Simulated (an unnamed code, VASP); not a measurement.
**CO2 in VASP and in the unnamed code**

```
CELL_PARAMETERS angstrom
-1.93428 1.93428 2.94707
1.93428 -1.93428 2.94707
1.93428 1.93428 -2.94707
ATOMIC_POSITIONS crystal
C 0.75000 0.25000 0.50000
C 0.00000 0.00000 0.00000
O 0.70591 0.12500 0.08091
O 0.04409 0.62500 0.91909
O 0.37500 0.29409 0.41909
O 0.87500 0.95591 0.58091
```

Alike in both runs: functional LDA; k mesh 8 × 8 × 8; occupations gaussian, width 0.02 eV; no spin polarisation.

The unnamed code relaxed the structure, and its values are those at the end. VASP's run is a single point on that final structure, the one shown.

```csv
,VASP,unnamed code
version,VASP 6.6.1,unnamed code
potentials or method,"VASP PAW LDA potentials, release 64 (C, O)","scalar-relativistic, plane waves, PAW"
plane-wave cutoff (eV),520,420
valence electrons in the cell,32,32
```

```tsv
	VASP	unnamed code	unnamed code less VASP
gap on the k mesh at the Fermi level (eV)	7.52	7.60	+0.084
least direct gap on the mesh (eV)	8.00	8.05	+0.052
pressure (GPa)	2.5	0.0	-2.50
rms of the force components (eV/Å)	0.067	0.000	-0.0666
```

LDA's correlation is that of Perdew and Zunger in VASP and of Perdew and Wang (1992) in the unnamed code.

Time and hardware:

|  | VASP | unnamed code |
| --- | --- | --- |
| wall time | not given | 43 s |
| run on | 1 core | 2 threads |
| processor | Intel Xeon 6975P-C (Granite Rapids) | Intel Xeon at 2.5 GHz (Skylake/Cascade Lake) |
| launch command | `mpirun -np 1 vasp_std > vasp.out` | `dft run input.yaml --threads 2 --pin off --max-ram 6144MiB --backend cpu --events-out ev --progress --plain --runs-dir out` |

Each run was timed once on a host shared with other jobs, which can slow it. The unnamed code's time covers its whole relaxation, of 6 steps. The unnamed code was a development build. These times show the scale of the cost.
